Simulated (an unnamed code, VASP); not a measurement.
## CdSe: VASP beside the unnamed code

File INCAR:

```
PREC     = Accurate       # precision mode
ENCUT    = 600            # plane-wave cutoff, eV
EDIFF    = 1E-6           # SCF threshold, eV
ISMEAR   = -1             # smearing method
SIGMA    = 0.05           # smearing width, eV
LREAL    = False          # projectors in reciprocal space
LASPH    = True           # aspherical terms in the spheres
NELM     = 100            # most SCF steps
ALGO     = Normal         # electronic algorithm
ISIF     = 3              # what is computed and relaxed
LWAVE    = False          # write WAVECAR
LCHARG   = False          # write CHGCAR
GGA      = PE             # functional
ALDAC    = 0.0          
AGGAC    = 0.0          
IBRION   = 2              # ionic algorithm
NSW      = 60             # ionic steps
EDIFFG   = -0.01          # ionic threshold
```

KPOINTS

```
regular mesh
0
Gamma
  8 8 8
```

The input POSCAR:

```
CdSe
1.0
    0.0000000000      3.0702711986      3.0702711986
    3.0702711986      0.0000000000      3.0702711986
    3.0702711986      3.0702711986      0.0000000000
Cd Se
1 1
Direct
    0.0000000000      0.0000000000      0.0000000000
    0.2500000000      0.2500000000      0.2500000000
```

The input input.yaml:

```yaml
crystal:
  lattice:
    - [0.0, 3.0702711986, 3.0702711986]
    - [3.0702711986, 0.0, 3.0702711986]
    - [3.0702711986, 3.0702711986, 0.0]
  atoms:
    - { symbol: Cd, position: [0.0, 0.0, 0.0] }
    - { symbol: Se, position: [0.25, 0.25, 0.25] }
hamiltonian:
  xc: { exchange: pbe, correlation: none }
  pseudopotentials: { kind: paw }
kpoints:
  mp_grid: { grid: [8, 8, 8] }
scf:
  occupations: { method: fermi_dirac, width: 0.05 }
output:
  forces: true
  stress: true
relax:
  f_tol: 0.01
  max_steps: 40
  cell: { stress_tol: 0.05 }
```

Alike in both runs: task relaxation of cell and atoms; functional PBE exchange alone; k mesh 8 × 8 × 8; occupations fermi-dirac, width 0.05 eV; no spin polarisation.

```csv
,VASP,unnamed code
version,VASP 6.6.1,unnamed code
potentials or method,"VASP PAW PBE potentials, release 64 (Cd, Se)",unnamed-code PAW
plane-wave cutoff (eV),600,420
valence electrons in the cell,18,36
```

```csv
,VASP,unnamed code,unnamed code less VASP
relaxed volume (Å³/atom),35.49,35.25,-0.232
relaxed length of the cell vector where the two differ most in proportion (Å),4.647,4.637,-0.0102
```

VASP's potentials were made for PBE, not for PBE exchange alone. VASP's potentials hold 18 valence electrons a cell and the unnamed code's 36, so a difference there can come from the potentials and not from the codes.

Noted on VASP's run: the volume moved by over 15 %. Noted on the unnamed code's run: the volume moved by over 15 %; the plane-wave basis is chosen anew once the cell has moved, so the energies of steps on either side of that aren't comparable.

How long it took:

|  | VASP | unnamed code |
| --- | --- | --- |
| wall time | not given | 7.9 s |
| run on | 1 core | 2 threads |
| processor | Intel Xeon 8259CL | Arm Neoverse V1 |
| launch command | `mpirun -np 1 vasp_std > vasp.out` | `dft run input.yaml --threads 2 --pin off --max-ram 5120MiB --backend cpu --events-out ev --progress --plain --runs-dir out` |

Each time is that of a single run on a host shared with other jobs, which can slow it. The unnamed code's time covers its whole relaxation, of 5 steps. The unnamed code was a development build.
